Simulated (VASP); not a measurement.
BaTe:

```
CELL_PARAMETERS angstrom
0.00000 3.53339 3.53339
3.53339 0.00000 3.53339
3.53339 3.53339 0.00000
ATOMIC_POSITIONS crystal
Ba 0.00000 0.00000 0.00000
Te 0.50000 0.50000 0.50000
```

Base run:

* Program: VASP 6.6.1
* Functional: r2SCAN
* Potentials or basis: VASP PAW PBE potentials, release 64 (Ba_sv, Te)
* Cutoff: 520 eV
* k mesh: 6 × 6 × 6
* Occupations: gaussian, width 0.01 eV
* Spin: no spin polarisation

Its results: band gap on the k mesh 1.93 eV (least direct gap 2.32 eV); pressure 0.3 GPa.

Q: The run is repeated on the same cell with these changes: functional from r2SCAN to LDA; potentials or basis from VASP PAW PBE potentials, release 64 (Ba_sv, Te) to VASP PAW LDA potentials, release 64 (Ba_sv, Te). What comes out?

A: Band gap on the k mesh 1.45 eV (least direct gap 1.84 eV); pressure -2.2 GPa.

Caveats: spin-orbit coupling is left out, which moves the levels of the heavy elements; the PAW data sets were made with another functional, which shifts forces and pressure a little (at least some runs).

A k mesh can miss the band edges.

Wall time of the runs with 2 atoms in the input: LDA single point, 31 s; r2SCAN single point, 1.8 min. They ran on one MPI rank of AMD EPYC 7R13 (Zen 3). Launch command: `mpirun -np 1 vasp_std > vasp.out`. Each time covers all that its run computed. The hosts were shared with other jobs.
